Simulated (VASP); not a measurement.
# PbO (P4/nmm) in VASP: notebook

PbO is run at these levels: r2SCAN, PBE; tasks: single point.

Program: VASP 6.6.1. These are calculated values, not measurements. Logs are shortened: lines on timing, memory, paths and dates and some standing lists are left out, and cuts for length are marked.

### Step 1. The cell of the first run

It takes space group P4/nmm (No. 129, tetragonal). The conventional cell has a = 3.980 Å, b = 3.980 Å, c = 5.001 Å, α = 90.00°, β = 90.00°, γ = 90.00°. Within 3.1 Å of Pb (site symmetry 4mm) lie 4 O at 2.32 Å. O (site symmetry -4m2) has 4 Pb at 2.32 Å and 4 O at 2.81 Å within 3.1 Å.

### Step 2. Single point, r2SCAN

Input file POSCAR:

```
PbO
1.0
    3.9804039053      0.0000000000      0.0000000000
    0.0000000000      3.9804039053      0.0000000000
    0.0000000000      0.0000000000      5.0009130197
Pb O
2 2
Direct
    0.0000000000      0.5000000000      0.2366325589
    0.5000000000      0.0000000000      0.7633674411
    0.0000000000      0.0000000000      0.0000000000
    0.5000000000      0.5000000000      0.0000000000
```

Input file INCAR.step1:

```
SYSTEM = PbO
PREC = Accurate
ENCUT = 660
ISMEAR = 0
SIGMA = 0.01
LREAL = .False.
LASPH = .True.
NELM = 120
NBANDS = 28
GGA = PE
ALGO = Normal
EDIFF = 1E-5
LWAVE = .True.
LCHARG = .False.
GGA_COMPAT = .False.
```

Input file INCAR.step2:

```
SYSTEM = PbO
PREC = Accurate
ENCUT = 660
EDIFF = 1E-6
ISMEAR = 0
SIGMA = 0.01
LREAL = .False.
LASPH = .True.
NELM = 120
ALGO = Normal
ISIF = 2
LWAVE = .False.
LCHARG = .False.
METAGGA = R2SCAN
LMIXTAU = .True.
NBANDS = 28
ISTART = 1
GGA_COMPAT = .False.
```

Input file KPOINTS:

```
Automatic mesh
0
Gamma
  4 4 2
  0 0 0
```

Potentials or basis: VASP PAW PBE potentials, release 64 (Pb_d, O).

Started as:

```
$ cat potpaw_PBE.64/Pb_d/POTCAR potpaw_PBE.64/O/POTCAR > POTCAR
$ cp INCAR.step1 INCAR
$ mpirun -np 1 vasp_std > vasp.out
$ cp INCAR.step2 INCAR
$ mpirun -np 1 vasp_std > vasp.out
```

OUTCAR:

```text
SYSTEM = PbO
   PREC = Accurate
   ENCUT = 660
   EDIFF = 1E-6
   ISMEAR = 0
   LREAL = .False.
   LASPH = .True.
   NELM = 120
   ISIF = 2
   METAGGA = R2SCAN
   ISTART = 1

 ion  position               nearest neighbor table
   1  0.000  0.500  0.237-   3 2.32   4 2.32   3 2.32   4 2.32   2 3.68   2 3.68   2 3.68   2 3.68
                             2 3.85   2 3.85   2 3.85   2 3.85
   2  0.500  0.000  0.763-   3 2.32   4 2.32   4 2.32   3 2.32   1 3.68   1 3.68   1 3.68   1 3.68
                             1 3.85   1 3.85   1 3.85   1 3.85
   3  0.000  0.000  0.000-   1 2.32   2 2.32   1 2.32   2 2.32
   4  0.500  0.500  0.000-   1 2.32   2 2.32   2 2.32   1 2.32

  LATTYP: Found a simple tetragonal cell.
 ALAT       =     3.9804039053
 C/A-ratio  =     1.2563833065

  Lattice vectors:

 A1 = (   3.9804039053,   0.0000000000,   0.0000000000)
 A2 = (   0.0000000000,   3.9804039053,   0.0000000000)
 A3 = (   0.0000000000,   0.0000000000,   5.0009130197)

Analysis of symmetry for initial positions (statically):
=====================================================================
 Subroutine PRICEL returns:
 Original cell was already a primitive cell.

 Routine SETGRP: Setting up the symmetry group for a
 simple tetragonal supercell.

 Subroutine GETGRP returns: Found 16 space group operations
 (whereof  8 operations were pure point group operations)
 out of a pool of 16 trial point group operations.

The static configuration has the point symmetry D_2d.
 The point group associated with its full space group is D_4h.

Analysis of symmetry for dynamics (positions and initial velocities):
=====================================================================
 Subroutine PRICEL returns:
 Original cell was already a primitive cell.

 Routine SETGRP: Setting up the symmetry group for a
 simple tetragonal supercell.

 Subroutine GETGRP returns: Found 16 space group operations
 (whereof  8 operations were pure point group operations)
 out of a pool of 16 trial point group operations.

The dynamic configuration has the point symmetry D_2d.
 The point group associated with its full space group is D_4h.

 Subroutine INISYM returns: Found 16 space group operations
 (whereof  8 operations are pure point group operations),
 and found     1 'primitive' translations

----------------------------------------------------------------------------------------

                                     Primitive cell

  volume of cell :      79.2325

  direct lattice vectors                    reciprocal lattice vectors
     3.980403905  0.000000000  0.000000000     0.251230786  0.000000000  0.000000000
     0.000000000  3.980403905  0.000000000     0.000000000  0.251230786  0.000000000
     0.000000000  0.000000000  5.000913020     0.000000000  0.000000000  0.199963486

  length of vectors
     3.980403905  3.980403905  5.000913020     0.251230786  0.251230786  0.199963486

  position of ions in fractional coordinates (direct lattice)
     0.000000000  0.500000000  0.236632559
     0.500000000  0.000000000  0.763367441
     0.000000000  0.000000000  0.000000000
     0.500000000  0.500000000  0.000000000

  ion indices of the primitive-cell ions
   primitive index   ion index
                 1           1
                 2           2
                 3           3
                 4           4

----------------------------------------------------------------------------------------

 KPOINTS: Automatic mesh

Automatic generation of k-mesh.
 Grid dimensions read from file:
 generate k-points for:    4    4    2

 Generating k-lattice:

  Cartesian coordinates                     Fractional coordinates (reciprocal lattice)
     0.062807696  0.000000000  0.000000000     0.250000000  0.000000000  0.000000000
     0.000000000  0.062807696  0.000000000     0.000000000  0.250000000  0.000000000
     0.000000000  0.000000000  0.099981743     0.000000000  0.000000000  0.500000000

  Length of vectors
     0.062807696  0.062807696  0.099981743

  Shift w.r.t. Gamma in fractional coordinates (k-lattice)
     0.000000000  0.000000000  0.000000000

 Subroutine IBZKPT returns following result:
 ===========================================

 Found     12 irreducible k-points:

 Following reciprocal coordinates:
            Coordinates               Weight
  0.000000  0.000000  0.000000      1.000000
  0.250000  0.000000  0.000000      4.000000
  0.500000  0.000000  0.000000      2.000000
  0.250000  0.250000  0.000000      4.000000
  0.500000  0.250000  0.000000      4.000000
  0.500000  0.500000  0.000000      1.000000
  0.000000  0.000000  0.500000      1.000000
  0.250000  0.000000  0.500000      4.000000
  0.500000  0.000000  0.500000      2.000000
  0.250000  0.250000  0.500000      4.000000
  0.500000  0.250000  0.500000      4.000000
  0.500000  0.500000  0.500000      1.000000
   k-points           NKPTS =     12   k-points in BZ     NKDIM =     12   number of bands    NBANDS=     28
   number of dos      NEDOS =    301   number of ions     NIONS =      4
   total plane-waves  NPLWV =  54432
   dimension x,y,z NGX =    36 NGY =   36 NGZ =   42
   dimension x,y,z NGXF=    72 NGYF=   72 NGZF=   84
   ions per type =               2   2
   NGX,Y,Z   is equivalent  to a cutoff of  15.04, 15.04, 13.96 a.u.
   NGXF,Y,Z  is equivalent  to a cutoff of  30.07, 30.07, 27.92 a.u.
 SYSTEM =  PbO
   PREC   = accura    normal or accurate (medium, high low for compatibility)
   ISTART =      1    job   : 0-new  1-cont  2-samecut
   ICHARG =      0    charge: 1-file 2-atom 10-const
   ISPIN  =      1    spin polarized calculation?
   LNONCOLLINEAR =      F non collinear calculations
   LSORBIT =      F    spin-orbit coupling
   LASPH  =      T    aspherical Exc in radial PAW
   ENCUT  =  660.0 eV  48.51 Ry    6.96 a.u.   8.34  8.34 10.48*2*pi/ulx,y,z
   NELM   =    120;   NELMIN=  2; NELMDL=  0     # of ELM steps
   EDIFF  = 0.1E-05   stopping-criterion for ELM
   LREAL  =      F    real-space projection
   EDIFFG = 0.1E-04   stopping-criterion for IOM
   NSW    =      0    number of steps for IOM
   IBRION =     -1    ionic relax: 0-MD 1-quasi-New 2-CG
   NFREE  =      0    steps in history (QN), initial steepest desc. (CG)
   ISIF   =      2    stress and relaxation
   ISYM   =      2    0-nonsym 1-usesym 2-fastsym
   POTIM  = 0.5000    time-step for ionic-motion
   TEBEG  =    0.0;   TEEND  =   0.0 temperature during run
   PSTRESS=    0.0 pullay stress
   NELECT =      40.0000    total number of electrons
   NUPDOWN=      -1.0000    fix difference up-down
   EMIN   =  10.00;   EMAX   =-10.00  energy-range for DOS
   EFERMI =   0.00;   METHOD = LEGACY
   ISMEAR =     0;   SIGMA  =   0.01  broadening in eV -4-tet -1-fermi 0-gaus
   EFERMI_NEDOS =   21; number of points for ismear=-14 and -15
   IALGO  =     38    algorithm
   IMIX   =      4    mixing-type and parameters
     AMIX     =   0.40;   BMIX     =  1.00
     AMIX_MAG =   1.60;   BMIX_MAG =  1.00
  volume/ion in A,a.u.               =      19.81       133.67
  Fermi-wavevector in a.u.,A,eV,Ry     =   1.303548  2.463348 23.119522  1.699237
  Thomas-Fermi vector in A             =   2.434543
   LORBIT       =      0    0 simple, 1 ext, 2 COOP (PROOUT), +10 PAW based schemes
   METAGGA = R2SCAN    functional components
   LHFCALC =     F    Hartree Fock is set to
   AEXX    =    0.0000 exact exchange contribution
   IVDW    =     0    specifies the selected vdW correction
   LEPSILON=     F    determine dielectric tensor
   LRPA    =     F    only Hartree local field effects (RPA)
 non-spin polarized calculation
 Gauss-broadening in eV      SIGMA  =   0.01
  energy-cutoff  :      660.00
  volume of cell :       79.23
 maximum number of plane-waves:      3073
 NGX is ok and might be reduce to    36
   NGX = 17   NGY = 17   NGZ = 21

 number of electron      40.0000001 magnetization

 Free energy of the ion-electron system (eV)
  ---------------------------------------------------
  ext. energy  EPLUGINS =         0.00000000
  ---------------------------------------------------
  free energy    TOTEN  =      -129.50434730 eV

  energy without entropy =     -129.50434730  energy(sigma->0) =     -129.50434730

 E-fermi :   5.0352     XC(G=0): -10.4705

 val. band max:        4.9408113581   @ k =   0.0000   0.0000   0.0000
 cond. band min:       6.4742334290   @ k =   0.5000   0.5000   0.0000
 fundamental gap:      1.5334220708
 Fermi energy:         5.0352374795

 k-point     1 :       0.0000    0.0000    0.0000
  band No.  band energies     occupation
      1     -14.5264      2.00000
      2     -13.8998      2.00000
      3     -11.6125      2.00000
      4     -11.6125      2.00000
      5     -11.5420      2.00000
      6     -11.5353      2.00000
[... 20 lines left out ...]
     27      12.8607      0.00000
     28      13.6133      0.00000

 k-point     2 :       0.2500    0.0000    0.0000
  band No.  band energies     occupation
      1     -14.3930      2.00000
      2     -13.9559      2.00000
      3     -11.5827      2.00000
      4     -11.5769      2.00000
      5     -11.5012      2.00000
      6     -11.4983      2.00000
[... 20 lines left out ...]
     27      13.3997      0.00000
     28      16.4801      0.00000

 k-point     3 :       0.5000    0.0000    0.0000
  band No.  band energies     occupation
      1     -14.1383      2.00000
      2     -14.1383      2.00000
      3     -11.5177      2.00000
      4     -11.5177      2.00000
      5     -11.5094      2.00000
      6     -11.5094      2.00000
[... 20 lines left out ...]
     27      14.6087      0.00000
     28      14.6087      0.00000

 k-point     4 :       0.2500    0.2500    0.0000
  band No.  band energies     occupation
      1     -14.2935      2.00000
      2     -13.9904      2.00000
      3     -11.5757      2.00000
      4     -11.5142      2.00000
      5     -11.4800      2.00000
      6     -11.4741      2.00000
[... 206 lines left out ...]
     27      16.1693      0.00000
     28      16.7430      0.00000

 k-point    11 :       0.5000    0.2500    0.5000
  band No.  band energies     occupation
      1     -14.1170      2.00000
      2     -14.1170      2.00000
      3     -11.5345      2.00000
      4     -11.5345      2.00000
      5     -11.4657      2.00000
      6     -11.4657      2.00000
[... 20 lines left out ...]
     27      16.4687      0.00000
     28      16.4687      0.00000

 k-point    12 :       0.5000    0.5000    0.5000
  band No.  band energies     occupation
      1     -14.0926      2.00000
      2     -14.0926      2.00000
      3     -11.4737      2.00000
      4     -11.4737      2.00000
      5     -11.4447      2.00000
      6     -11.4447      2.00000
[... 20 lines left out ...]
     27      16.6167      0.00000
     28      16.6167      0.00000

------------------------ aborting loop because EDIFF is reached ----------------------------------------

  FORCE on cell =-STRESS in cart. coord.  units (eV):
  Direction    XX          YY          ZZ          XY          YZ          ZX
  --------------------------------------------------------------------------------------
  -------------------------------------------------------------------------------------
  Total        0.8715985      0.8715985      0.7458817      0.0000000      0.0000000      0.0000000
  in kB       17.6247709     17.6247709     15.0826251      0.0000000      0.0000000      0.0000000
  external PRESSURE =      16.7773890 kB  Pullay stress =       0.0000000 kB

 VOLUME and BASIS-vectors are now :
 -----------------------------------------------------------------------------
  energy-cutoff  :      660.00
  volume of cell :       79.23
      direct lattice vectors                 reciprocal lattice vectors
     3.980403905  0.000000000  0.000000000     0.251230786  0.000000000  0.000000000
     0.000000000  3.980403905  0.000000000     0.000000000  0.251230786  0.000000000
     0.000000000  0.000000000  5.000913020     0.000000000  0.000000000  0.199963486

 POSITION                                       TOTAL-FORCE (eV/Angst)
 -----------------------------------------------------------------------------------
      0.00000      1.99020      1.18338         0.000000     -0.000000      0.071212
      1.99020      0.00000      3.81753        -0.000000     -0.000000     -0.071212
      0.00000      0.00000      0.00000         0.000000     -0.000000      0.000000
      1.99020      1.99020      0.00000         0.000000      0.000000      0.000000
 -----------------------------------------------------------------------------------
    total drift:                                0.000000      0.000000     -0.000000

  FREE ENERGIE OF THE ION-ELECTRON SYSTEM (eV)
  ---------------------------------------------------
  free  energy   TOTEN  =      -129.5043472954 eV

  energy  without entropy=     -129.5043472954  energy(sigma->0) =     -129.50434730
```

Wall time 3.8 min (1 thread of Intel Xeon 8481C, shared host); peak memory 0.24 GiB.

What came out:

| Property | Result |
| --- | --- |
| Free energy | -129.5043 eV |
| Pressure | 1.7 GPa |
| Largest force | 0.071 eV/Å |
| Band gap on the k mesh | 1.53 eV (least direct gap 2.69 eV) |

Forces on the atoms (eV/Å):
```
Pb   0.000  0.000  0.071
Pb   0.000  0.000 -0.071
O    0.000  0.000  0.000
O    0.000  0.000  0.000
```

Stress tensor (GPa, compression positive):
```
1.76 0.00 0.00
0.00 1.76 0.00
0.00 0.00 1.51
```

Caveat: the k points lie up to 0.63 Å⁻¹ apart; the PAW data sets were made with another functional, which shifts forces and pressure a little; spin-orbit coupling is left out, which moves the levels of the heavy elements. r2SCAN opens gaps a little over a GGA but as a rule still falls short of measured ones.

### Step 3. Single point, PBE

Input file INCAR:

```
PREC = Accurate
ENCUT = 600
EDIFF = 1E-6
ISMEAR = 0
SIGMA = 0.01
LREAL = F
LASPH = T
NELM = 120
ALGO = Normal
ISIF = 2
LWAVE = F
LCHARG = T
GGA = PE
LELF = T
LVHAR = T
NBANDS = 28
GGA_COMPAT = F
```

Input file KPOINTS:

```
regular mesh
0
Gamma
  4 4 2
```

POSCAR is that of step 2.

Potentials or basis: VASP PAW PBE potentials, release 64 (Pb_d, O).

Started as:

```
$ cat potpaw_PBE.64/Pb_d/POTCAR potpaw_PBE.64/O/POTCAR > POTCAR
$ mpirun -np 1 vasp_std > vasp.out
```

Run time: 32 s. Hardware: 1 thread of Intel Xeon 8481C, shared host; peak memory 0.2 GiB.

It converged, with:

```yaml
Free_energy: -21.4145 eV
Pressure: 4.6 GPa
Largest_force: 0.377 eV/Å
Band_gap_on_the_k_mesh: 1.23 eV (least direct gap 2.27 eV)
```

Forces on the atoms (eV/Å):
```
Pb   0.000  0.000  0.377
Pb   0.000  0.000 -0.377
O    0.000  0.000  0.000
O    0.000  0.000  0.000
```

Stress tensor (GPa, compression positive):
```
4.93 0.00 0.00
0.00 4.93 0.00
0.00 0.00 3.86
```

Levels at points of the mesh, in eV from the valence-band top:
```tsv
k point	band 17	band 18	band 19	band 20	band 21	band 22	band 23	band 24
(0.00, 0.00, 0.00)	-1.70	-1.67	-1.67	0.00	2.40	5.52	5.66	5.66
(0.50, 0.00, 0.00)	-3.01	-3.01	-1.64	-1.64	3.42	3.42	6.61	6.61
(0.50, 0.50, 0.00)	-1.64	-1.64	-1.04	-1.04	1.23	1.23	5.32	5.32
(0.00, 0.00, 0.50)	-1.74	-1.70	-1.70	-0.92	1.97	4.02	4.02	4.26
(0.50, 0.00, 0.50)	-2.98	-2.98	-0.98	-0.98	3.11	3.11	6.34	6.34
(0.50, 0.50, 0.50)	-2.23	-2.23	-1.04	-1.04	3.49	3.49	4.79	4.79
```

Caveat: the k points lie up to 0.63 Å⁻¹ apart; spin-orbit coupling is left out, which moves the levels of the heavy elements.
